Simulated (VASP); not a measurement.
# HfB2 (P6/mmm) in VASP: notebook, part 3 of 3

VASP 6.6.1. The steps go on from the part before.

**5. Single point, LDA**

This run uses another cell than the first one, of 9.19 Å³/atom.

The input, INCAR:

```
  PREC = Accurate
  ENCUT = 500
  EDIFF = 1E-6
  ISMEAR = 1
  SIGMA = 0.1
  LREAL = F
  LASPH = T
  NELM = 120
  ALGO = Normal
  ISIF = 2
  LWAVE = F
  LCHARG = F
  NBANDS = 15
  GGA_COMPAT = F
```

The input, KPOINTS:

```
regular mesh
0
Gamma
  12 12 9
```

The input, POSCAR:

```
HfB2
1.0
    3.0695977666      0.0000000000      0.0000000000
   -1.5347988833      2.6583496453      0.0000000000
    0.0000000000      0.0000000000      3.3798625230
Hf B
1 2
Direct
    0.0000000000      0.0000000000      0.0000000000
    0.3333333333      0.6666666667      0.5000000000
    0.6666666667      0.3333333333      0.5000000000
```

The run is started by

```sh
> cat potpaw_LDA.64/Hf_pv/POTCAR potpaw_LDA.64/B/POTCAR > POTCAR
> mpirun -np 1 vasp_std > vasp.out
```

Wall time 21 s (1 thread of Intel Xeon 8481C, shared host); peak memory 0.16 GiB.

The run converged. Its results:

- Free energy: -28.9214 eV
- Pressure: 10.9 GPa
- Band gap on the k mesh: zero (bands 8 and 9 overlap by 1.34 eV)

Stress tensor (GPa, compression positive):
```
10.65  0.00  0.00
 0.00 10.65  0.00
 0.00  0.00 11.44
```

Levels at points of the mesh, in eV from the Fermi level:
```csv
k point,band 5,band 6,band 7,band 8,band 9,band 10,band 11,band 12
"(0.00, 0.00, 0.00)",-3.31,-3.23,-3.23,-2.73,4.18,4.18,4.93,4.93
"(0.50, 0.00, 0.00)",-9.01,-4.48,-3.61,-3.24,2.22,2.77,5.99,6.01
```

Caveat: the cell stands under pressure; spin-orbit coupling is left out, which moves the levels of the heavy elements.

**6. Relaxation of cell and atoms, LDA, target pressure 30 GPa, at which the enthalpy is minimised**

This run uses another cell than the first one, of 9.90 Å³/atom.

The input, INCAR:

```
SYSTEM = HfB2
ALGO = Normal
EDIFF = 1E-7
EDIFFG = -0.01
ENCUT = 500
GGA_COMPAT = .False.
IBRION = 2
ISIF = 3
ISMEAR = 1
LASPH = .True.
LCHARG = .False.
LREAL = .False.
LWAVE = .False.
NELM = 120
NELMIN = 4
NSW = 80
PREC = Accurate
PSTRESS = 300.0
SIGMA = 0.1
```

The input, KPOINTS:

```
k-points
0
Gamma
  12 12 9
  0 0 0
```

The input, POSCAR:

```
HfB2
1.0
    3.1400000000      0.0000000000      0.0000000000
   -1.5700000000      2.7193197679      0.0000000000
    0.0000000000      0.0000000000      3.4800000000
Hf B
1 2
Direct
    0.0000000000      0.0000000000      0.0000000000
    0.3333333333      0.6666666667      0.5000000000
    0.6666666667      0.3333333333      0.5000000000
```

Potentials or basis: VASP PAW LDA potentials, release 64 (Hf_pv, B).

The run is started by

```sh
> cat potpaw_LDA.64/Hf_pv/POTCAR potpaw_LDA.64/B/POTCAR > POTCAR
> mpirun -np 1 vasp_std > vasp.out
```

Wall time 1.7 min (1 thread of Intel Xeon 8481C, shared host); peak memory 0.17 GiB.

It converged, with:

| Item | Value |
| --- | --- |
| Free energy | -28.7393 eV |
| Relaxed volume | 8.71 Å³/atom |
| Relaxed cell | a = 3.015 Å, b = 3.015 Å, c = 3.318 Å, α = 90.00°, β = 90.00°, γ = 120.00° |
| Space group after relaxing (to 0.1 Å) | P6/mmm (No. 191) |
| Energy change on relaxing (the run minimises the enthalpy) | +60.9 meV/atom |
| Ionic steps | 7 |
| Pressure after relaxing | 30.2 GPa |
| Band gap on the k mesh | zero (bands 8 and 9 overlap by 1.40 eV) |

Step by step:
```tsv
step	energy change (eV)	largest force (eV/Å)	pressure (GPa)	volume (Å³)
1	0.0000	0.0000	-9.74	29.71
2	3.5413	0.0000	183.08	20.35
3	0.1320	0.0000	25.93	26.42
4	0.1697	0.0000	29.11	26.20
5	0.1822	0.0000	30.11	26.13
6	0.1829	0.0000	30.17	26.12
7	0.1827	0.0000	30.16	26.12
```

Final structure:
```yaml
crystal:
  lattice:
    - [3.01520, 0.00000, 0.00000]
    - [-1.50760, 2.61124, 0.00000]
    - [0.00000, 0.00000, 3.31755]
  atoms:
    - { symbol: Hf, position: [0.00000, 0.00000, 0.00000] }
    - { symbol: B, position: [0.33333, 0.66667, 0.50000] }
    - { symbol: B, position: [0.66667, 0.33333, 0.50000] }
```

Levels at points of the mesh, in eV from the Fermi level:
```tsv
k point	band 4	band 5	band 6	band 7	band 8	band 9	band 10	band 11	band 12
(0.00, 0.00, 0.00)	-14.40	-3.46	-3.36	-3.36	-2.66	4.48	4.48	5.26	5.26
(0.50, 0.00, 0.00)	-10.45	-9.00	-4.67	-3.66	-3.41	2.36	2.96	6.40	6.45
```

Caveat: the cell is relaxed towards a set pressure, so the run minimises the enthalpy, not the energy; spin-orbit coupling is left out, which moves the levels of the heavy elements.

**7. Single point, LDA**

This run uses another cell than the first one, of 8.92 Å³/atom.

The input, INCAR:

```
PREC     = Accurate       # precision mode
ENCUT    = 500            # plane-wave cutoff, eV
EDIFF    = 1E-6           # SCF threshold, eV
ISMEAR   = 1              # smearing method
SIGMA    = 0.1            # smearing width, eV
LREAL    = False          # projectors in reciprocal space
LASPH    = True           # aspherical terms in the spheres
NELM     = 120            # most SCF steps
ALGO     = Normal         # electronic algorithm
ISIF     = 2              # what is computed and relaxed
LWAVE    = False          # write WAVECAR
LCHARG   = False          # write CHGCAR
GGA      = CA             # functional
NBANDS   = 15             # bands
GGA_COMPAT= False
```

The input, KPOINTS:

```
regular mesh
0
Gamma
  12 12 9
```

The input, POSCAR:

```
HfB2
1.0
    3.0406683814      0.0000000000      0.0000000000
   -1.5203341907      2.6332960628      0.0000000000
    0.0000000000      0.0000000000      3.3418086527
Hf B
1 2
Direct
    0.0000000000      0.0000000000      0.0000000000
    0.3333333333      0.6666666667      0.5000000000
    0.6666666667      0.3333333333      0.5000000000
```

The run is started by

```sh
> cat potpaw_LDA.64/Hf_pv/POTCAR potpaw_LDA.64/B/POTCAR > POTCAR
> mpirun -np 1 vasp_std > vasp.out
```

Wall time 19 s (1 thread of Intel Xeon 8481C, shared host); peak memory 0.15 GiB.

Results (log left out):

* Free energy: -28.8391 eV
* Pressure: 21.1 GPa
* Band gap on the k mesh: zero (bands 8 and 9 overlap by 1.35 eV)

Stress tensor (GPa, compression positive):
```
20.82  0.00  0.00
 0.00 20.82  0.00
 0.00  0.00 21.80
```

Levels at points of the mesh, in eV from the Fermi level:
```tsv
k point	band 4	band 5	band 6	band 7	band 8	band 9	band 10	band 11	band 12	band 13
(0.00, 0.00, 0.00)	-14.27	-3.39	-3.31	-3.31	-2.68	4.34	4.34	5.13	5.13	5.31
(0.50, 0.00, 0.00)	-10.33	-9.01	-4.58	-3.65	-3.34	2.30	2.88	6.20	6.25	7.07
```

Caveat: the cell stands under pressure; spin-orbit coupling is left out, which moves the levels of the heavy elements.

**8. The runs side by side**

| task | cell | gap on the mesh (eV) | pressure (GPa) |
| --- | --- | --- | --- |
| single point | a = 3.015, b = 3.015, c = 3.308 Å, angles 90.0, 90.0, 120.0°, 3 atoms | none | 31.4 |
| single point | a = 3.102, b = 3.102, c = 3.424 Å, angles 90.0, 90.0, 120.0°, 3 atoms | none | 0.7 |
| relaxation of cell and atoms | relaxed from a = 3.140, b = 3.140, c = 3.480 Å, angles 90.0, 90.0, 120.0°, 3 atoms | none | 0.1 |
| single point | a = 3.070, b = 3.070, c = 3.380 Å, angles 90.0, 90.0, 120.0°, 3 atoms | none | 10.9 |
| relaxation of cell and atoms | relaxed to 30 GPa from a = 3.140, b = 3.140, c = 3.480 Å, angles 90.0, 90.0, 120.0°, 3 atoms | none | 30.2 |
| single point | a = 3.041, b = 3.041, c = 3.342 Å, angles 90.0, 90.0, 120.0°, 3 atoms | none | 21.1 |

Alike in all rows: level LDA; potentials or basis VASP PAW LDA potentials, release 64 (Hf_pv, B); no spin polarisation; k mesh 12 × 12 × 9; cutoff (eV) 500; smearing methfessel-paxton 0.1 eV.

Caveats: spin-orbit coupling is left out, which moves the levels of the heavy elements; the cell stands under pressure (at least some runs); the cell is relaxed towards a set pressure, so the run minimises the enthalpy, not the energy (at least some runs).

Absolute energies hang on the potentials; compare differences alone.
